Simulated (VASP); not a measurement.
# BaTiO3 (R3m) in VASP: single point with r2SCAN

Aim: the single point of BaTiO3 with r2SCAN.

Program: VASP 6.6.1. These are calculated values, not measurements. Logs are shortened: lines on timing, memory, paths and dates and some standing lists are left out, and cuts for length are marked.

### Step 1. The cell of the first run

Symmetry: R3m, No. 160, trigonal system. The conventional cell has a = 5.639 Å, b = 5.639 Å, c = 6.935 Å, α = 90.00°, β = 90.00°, γ = 120.00°. Ba (site symmetry 3m) has 12 O at 2.78 to 2.88 Å and 8 Ti at 3.36 to 3.57 Å within 3.7 Å. Ti (site symmetry 3m) has 6 O at 1.87 to 2.14 Å within 2.5 Å. O (site symmetry m) has 2 Ti at 1.87 to 2.14 Å within 2.5 Å.

### Step 2. Single point, r2SCAN

POSCAR reads:

```
BaTiO3
1.0
    3.9929956900      0.0000000000      0.0000000000
    0.0109412200      3.9929757400      0.0000000000
    0.0109412200      0.0109113000      3.9929657700
Ba Ti O
1 1 3
Direct
    0.0000000000      0.0000000000      0.0000000000
    0.4847000000      0.4847000000      0.4847000000
    0.5088000000      0.5088000000      0.0183000000
    0.0183000000      0.5088000000      0.5088000000
    0.5088000000      0.0183000000      0.5088000000
```

INCAR.step1 reads:

```
SYSTEM = BaTiO3
PREC = Accurate
ENCUT = 520
ISMEAR = 0
SIGMA = 0.0568
LREAL = .False.
LASPH = .True.
NELM = 100
NBANDS = 28
GGA = PE
ALGO = Normal
EDIFF = 1E-4
LWAVE = .True.
LCHARG = .False.
```

INCAR.step2 reads:

```
SYSTEM = BaTiO3
PREC = Accurate
ENCUT = 520
EDIFF = 1E-6
ISMEAR = 0
SIGMA = 0.0568
LREAL = .False.
LASPH = .True.
NELM = 100
ALGO = Normal
ISIF = 2
LWAVE = .False.
LCHARG = .False.
METAGGA = R2SCAN
LMIXTAU = .True.
NBANDS = 28
ISTART = 1
```

KPOINTS reads:

```
regular mesh
0
Gamma
  7 7 7
  0 0 0
```

Potentials or basis: VASP PAW PBE potentials, release 64 (Ba_sv, Ti_sv, O).

Run with:

```
$ cat potpaw_PBE.64/Ba_sv/POTCAR potpaw_PBE.64/Ti_sv/POTCAR potpaw_PBE.64/O/POTCAR > POTCAR
$ cp INCAR.step1 INCAR
$ mpirun -np 1 vasp_std > vasp.out
$ cp INCAR.step2 INCAR
$ mpirun -np 1 vasp_std > vasp.out
```

OUTCAR:

```text
SYSTEM = BaTiO3
   PREC = Accurate
   ENCUT = 520
   EDIFF = 1E-6
   ISMEAR = 0
   LREAL = .False.
   LASPH = .True.
   NELM = 100
   ISIF = 2
   METAGGA = R2SCAN
   ISTART = 1

 ion  position               nearest neighbor table
   1  0.000  0.000  0.000-   4 2.78   3 2.78   5 2.78   4 2.82   3 2.82   4 2.82   3 2.82   5 2.82
                             5 2.82   4 2.88   3 2.88   5 2.88   2 3.36   2 3.42   2 3.42   2 3.42
   2  0.485  0.485  0.485-   5 1.87   3 1.87   4 1.87   5 2.14   3 2.14   4 2.14   1 3.36   1 3.42
                             1 3.42   1 3.42   1 3.49   1 3.49   1 3.49   1 3.57
   3  0.509  0.509  0.018-   2 1.87   2 2.14   1 2.78   1 2.82   1 2.82   1 2.88
   4  0.018  0.509  0.509-   2 1.87   2 2.14   1 2.78   1 2.82   1 2.82   1 2.88
   5  0.509  0.018  0.509-   2 1.87   2 2.14   1 2.78   1 2.82   1 2.82   1 2.88

  LATTYP: Found a trigonal (rhomboedric) cell.
 ALAT       =     3.9929956683
 COS(alpha) =     0.0027401031

  Lattice vectors:

 A1 = (   3.9929956900,   0.0000000000,   0.0000000000)
 A2 = (   0.0109412200,   3.9929757400,   0.0000000000)
 A3 = (   0.0109412200,   0.0109113000,   3.9929657700)

Analysis of symmetry for initial positions (statically):
=====================================================================
 Subroutine PRICEL returns:
 Original cell was already a primitive cell.

 Routine SETGRP: Setting up the symmetry group for a
 trigonal (rhombohedral) supercell.

 Subroutine GETGRP returns: Found  6 space group operations
 (whereof  6 operations were pure point group operations)
 out of a pool of 12 trial point group operations.

The static configuration has the point symmetry C_3v.

Analysis of symmetry for dynamics (positions and initial velocities):
=====================================================================
 Subroutine PRICEL returns:
 Original cell was already a primitive cell.

 Routine SETGRP: Setting up the symmetry group for a
 trigonal (rhombohedral) supercell.

 Subroutine GETGRP returns: Found  6 space group operations
 (whereof  6 operations were pure point group operations)
 out of a pool of 12 trial point group operations.

The dynamic configuration has the point symmetry C_3v.

 Subroutine INISYM returns: Found  6 space group operations
 (whereof  6 operations are pure point group operations),
 and found     1 'primitive' translations

----------------------------------------------------------------------------------------

                                     Primitive cell

  volume of cell :      63.6636

  direct lattice vectors                    reciprocal lattice vectors
     3.992995690  0.000000000  0.000000000     0.250438537 -0.000686231 -0.000684357
     0.010941220  3.992975740  0.000000000     0.000000000  0.250439789 -0.000684359
     0.010941220  0.010911300  3.992965770     0.000000000  0.000000000  0.250440414

  length of vectors
     3.992995690  3.992990730  3.992995668     0.250440413  0.250440724  0.250440414

  position of ions in fractional coordinates (direct lattice)
     0.000000000  0.000000000  0.000000000
     0.484700000  0.484700000  0.484700000
     0.508800000  0.508800000  0.018300000
     0.018300000  0.508800000  0.508800000
     0.508800000  0.018300000  0.508800000

  ion indices of the primitive-cell ions
   primitive index   ion index
                 1           1
                 2           2
                 3           3
                 4           4
                 5           5

----------------------------------------------------------------------------------------

 KPOINTS: regular mesh

Automatic generation of k-mesh.
 Grid dimensions read from file:
 generate k-points for:    7    7    7

 Generating k-lattice:

  Cartesian coordinates                     Fractional coordinates (reciprocal lattice)
     0.035776934 -0.000098033 -0.000097765     0.142857143  0.000000000  0.000000000
     0.000000000  0.035777113 -0.000097766     0.000000000  0.142857143 -0.000000000
     0.000000000  0.000000000  0.035777202     0.000000000  0.000000000  0.142857143

  Length of vectors
     0.035777202  0.035777246  0.035777202

  Shift w.r.t. Gamma in fractional coordinates (k-lattice)
     0.000000000  0.000000000  0.000000000

 Subroutine IBZKPT returns following result:
 ===========================================

 Found     44 irreducible k-points:

 Following reciprocal coordinates:
            Coordinates               Weight
  0.000000  0.000000  0.000000      1.000000
  0.142857 -0.000000  0.000000      6.000000
  0.285714 -0.000000  0.000000      6.000000
  0.428571  0.000000  0.000000      6.000000
  0.142857  0.142857  0.000000      6.000000
  0.285714  0.142857 -0.000000     12.000000
[... 16 lines left out ...]
  0.285714  0.285714  0.142857      6.000000
  0.428571  0.285714  0.142857     12.000000
 [... further k-points ...]
   k-points           NKPTS =     44   k-points in BZ     NKDIM =     44   number of bands    NBANDS=     28
   number of dos      NEDOS =    301   number of ions     NIONS =      5
   total plane-waves  NPLWV =  27000
   dimension x,y,z NGX =    30 NGY =   30 NGZ =   30
   dimension x,y,z NGXF=    60 NGYF=   60 NGZF=   60
   ions per type =               1   1   3
   NGX,Y,Z   is equivalent  to a cutoff of  12.49, 12.49, 12.49 a.u.
   NGXF,Y,Z  is equivalent  to a cutoff of  24.98, 24.98, 24.98 a.u.
 SYSTEM =  BaTiO3
   PREC   = accura    normal or accurate (medium, high low for compatibility)
   ISTART =      1    job   : 0-new  1-cont  2-samecut
   ICHARG =      0    charge: 1-file 2-atom 10-const
   ISPIN  =      1    spin polarized calculation?
   LNONCOLLINEAR =      F non collinear calculations
   LSORBIT =      F    spin-orbit coupling
   LASPH  =      T    aspherical Exc in radial PAW
   ENCUT  =  520.0 eV  38.22 Ry    6.18 a.u.   7.42  7.42  7.42*2*pi/ulx,y,z
   NELM   =    100;   NELMIN=  2; NELMDL=  0     # of ELM steps
   EDIFF  = 0.1E-05   stopping-criterion for ELM
   LREAL  =      F    real-space projection
   EDIFFG = 0.1E-04   stopping-criterion for IOM
   NSW    =      0    number of steps for IOM
   IBRION =     -1    ionic relax: 0-MD 1-quasi-New 2-CG
   NFREE  =      0    steps in history (QN), initial steepest desc. (CG)
   ISIF   =      2    stress and relaxation
   ISYM   =      2    0-nonsym 1-usesym 2-fastsym
   POTIM  = 0.5000    time-step for ionic-motion
   TEBEG  =    0.0;   TEEND  =   0.0 temperature during run
   PSTRESS=    0.0 pullay stress
   NELECT =      40.0000    total number of electrons
   NUPDOWN=      -1.0000    fix difference up-down
   EMIN   =  10.00;   EMAX   =-10.00  energy-range for DOS
   EFERMI =   0.00;   METHOD = LEGACY
   ISMEAR =     0;   SIGMA  =   0.06  broadening in eV -4-tet -1-fermi 0-gaus
   EFERMI_NEDOS =   21; number of points for ismear=-14 and -15
   IALGO  =     38    algorithm
   IMIX   =      4    mixing-type and parameters
     AMIX     =   0.40;   BMIX     =  1.00
     AMIX_MAG =   1.60;   BMIX_MAG =  1.00
  volume/ion in A,a.u.               =      12.73        85.92
  Fermi-wavevector in a.u.,A,eV,Ry     =   1.402161  2.649700 26.749798  1.966055
  Thomas-Fermi vector in A             =   2.524950
   LORBIT       =      0    0 simple, 1 ext, 2 COOP (PROOUT), +10 PAW based schemes
   METAGGA = R2SCAN    functional components
   LHFCALC =     F    Hartree Fock is set to
   AEXX    =    0.0000 exact exchange contribution
   IVDW    =     0    specifies the selected vdW correction
   LEPSILON=     F    determine dielectric tensor
   LRPA    =     F    only Hartree local field effects (RPA)
 non-spin polarized calculation
 Gauss-broadening in eV      SIGMA  =   0.06
  energy-cutoff  :      520.00
  volume of cell :       63.66
 maximum number of plane-waves:      1743
 NGX is ok and might be reduce to    30

 number of electron      40.0000000 magnetization

 Free energy of the ion-electron system (eV)
  ---------------------------------------------------
  ext. energy  EPLUGINS =         0.00000000
  ---------------------------------------------------
  free energy    TOTEN  =       -74.23543281 eV

  energy without entropy =      -74.23543281  energy(sigma->0) =      -74.23543281

 E-fermi :   3.8601     XC(G=0): -11.9404

 val. band max:        3.4631310031   @ k =   0.4286   0.4286   0.4286
 cond. band min:       6.3414788114   @ k =   0.0000   0.0000   0.0000
 fundamental gap:      2.8783478083
 Fermi energy:         3.8601108327

 k-point     1 :       0.0000    0.0000    0.0000
  band No.  band energies     occupation
      1     -54.9317      2.00000
      2     -30.1440      2.00000
      3     -30.1440      2.00000
      4     -30.1393      2.00000
      5     -21.9211      2.00000
      6     -14.2839      2.00000
[... 20 lines left out ...]
     27       9.1534      0.00000
     28      11.9098      0.00000

 k-point     2 :       0.1429   -0.0000    0.0000
  band No.  band energies     occupation
      1     -54.9315      2.00000
      2     -30.1545      2.00000
      3     -30.1436      2.00000
      4     -30.1401      2.00000
      5     -21.8965      2.00000
      6     -14.2984      2.00000
[... 20 lines left out ...]
     27       9.5639      0.00000
     28      12.3966      0.00000

 k-point     3 :       0.2857   -0.0000    0.0000
  band No.  band energies     occupation
      1     -54.9309      2.00000
      2     -30.1803      2.00000
      3     -30.1427      2.00000
      4     -30.1393      2.00000
      5     -21.8401      2.00000
      6     -14.3962      2.00000
[... 20 lines left out ...]
     27      10.6097      0.00000
     28      12.6171      0.00000

 k-point     4 :       0.4286    0.0000    0.0000
  band No.  band energies     occupation
      1     -54.9305      2.00000
      2     -30.2011      2.00000
      3     -30.1419      2.00000
      4     -30.1386      2.00000
      5     -21.7939      2.00000
      6     -14.5089      2.00000
[... 20 lines left out ...]
     27      11.6581      0.00000
     28      12.5106      0.00000

 k-point     5 :       0.1429    0.1429    0.0000
  band No.  band energies     occupation
      1     -54.9312      2.00000
      2     -30.1549      2.00000
      3     -30.1528      2.00000
      4     -30.1411      2.00000
      5     -21.8737      2.00000
      6     -14.2873      2.00000
[... 20 lines left out ...]
     27       9.9579      0.00000
     28      12.5719      0.00000

 k-point     6 :       0.2857    0.1429   -0.0000
  band No.  band energies     occupation
      1     -54.9307      2.00000
      2     -30.1797      2.00000
      3     -30.1528      2.00000
      4     -30.1403      2.00000
      5     -21.8213      2.00000
      6     -14.3342      2.00000
[... 463 lines left out ...]
      5     -21.8025      2.00000
      6     -14.2711      2.00000
[... 20 lines left out ...]
     27      11.1936      0.00000
     28      12.7712      0.00000

 k-point    22 :      -0.1429    0.1429    0.1429
  band No.  band energies     occupation
      1     -54.9310      2.00000
      2     -30.1556      2.00000
      3     -30.1545      2.00000
      4     -30.1494      2.00000
      5     -21.8518      2.00000
      6     -14.2616      2.00000
[... 20 lines left out ...]
     27      10.2359      0.00000
     28      12.4782      0.00000

 k-point    23 :       0.2857    0.2857    0.1429
  band No.  band energies     occupation
      1     -54.9300      2.00000
      2     -30.1790      2.00000
      3     -30.1766      2.00000
      4     -30.1509      2.00000
      5     -21.7622      2.00000
      6     -14.1529      2.00000
[... 20 lines left out ...]
     27      11.9882      0.00000
     28      12.7070      0.00000

 k-point    24 :       0.4286    0.2857    0.1429
  band No.  band energies     occupation
      1     -54.9296      2.00000
      2     -30.1983      2.00000
      3     -30.1767      2.00000
      4     -30.1502      2.00000
      5     -21.7280      2.00000
      6     -14.1176      2.00000
[... 20 lines left out ...]
     27      12.6495      0.00000
     28      12.7664      0.00000

 [... further k-points ...]

------------------------ aborting loop because EDIFF is reached ----------------------------------------

  FORCE on cell =-STRESS in cart. coord.  units (eV):
  Direction    XX          YY          ZZ          XY          YZ          ZX
  --------------------------------------------------------------------------------------
  -------------------------------------------------------------------------------------
  Total        2.2607263      2.2609266      2.2611363     -0.0375675     -0.0373624     -0.0374650
  in kB       56.8941308     56.8991706     56.9044502     -0.9454351     -0.9402746     -0.9428563
  external PRESSURE =      56.8992506 kB  Pullay stress =       0.0000000 kB

 VOLUME and BASIS-vectors are now :
 -----------------------------------------------------------------------------
  energy-cutoff  :      520.00
  volume of cell :       63.66
      direct lattice vectors                 reciprocal lattice vectors
     3.992995690  0.000000000  0.000000000     0.250438537 -0.000686231 -0.000684357
     0.010941220  3.992975740  0.000000000     0.000000000  0.250439789 -0.000684359
     0.010941220  0.010911300  3.992965770     0.000000000  0.000000000  0.250440414

 POSITION                                       TOTAL-FORCE (eV/Angst)
 -----------------------------------------------------------------------------------
      0.00000      0.00000      0.00000        -0.058804     -0.058643     -0.058483
      1.94601      1.94068      1.93539         0.214897      0.214309      0.213724
      2.03740      2.03183      0.07307         0.034698      0.034603     -0.225681
      0.08421      2.03718      2.03162        -0.225489      0.035316      0.035220
      2.03740      0.07862      2.03162         0.034698     -0.225585      0.035220
 -----------------------------------------------------------------------------------
    total drift:                               -0.000595     -0.000688     -0.000590

  FREE ENERGIE OF THE ION-ELECTRON SYSTEM (eV)
  ---------------------------------------------------
  free  energy   TOTEN  =       -74.2354328098 eV

  energy  without entropy=      -74.2354328098  energy(sigma->0) =      -74.23543281
```

Wall time 9.7 min (1 thread of AMD EPYC 7R43 (Zen 3), shared host); peak memory 0.19 GiB.

Results:

- Free energy: -74.2354 eV
- Pressure: 5.7 GPa
- Largest force: 0.371 eV/Å
- Band gap on the k mesh: 2.88 eV (least direct gap 3.23 eV)

Forces in eV/Å, atoms in the order of the input:
```
Ba  -0.059 -0.059 -0.058
Ti   0.215  0.214  0.214
O    0.035  0.035 -0.226
O   -0.225  0.035  0.035
O    0.035 -0.226  0.035
```

Caveat: the cell stands under pressure; the PAW data sets were made with another functional, which shifts forces and pressure a little; spin-orbit coupling is left out, which moves the levels of the heavy elements. r2SCAN opens gaps a little over a GGA but as a rule still falls short of measured ones.
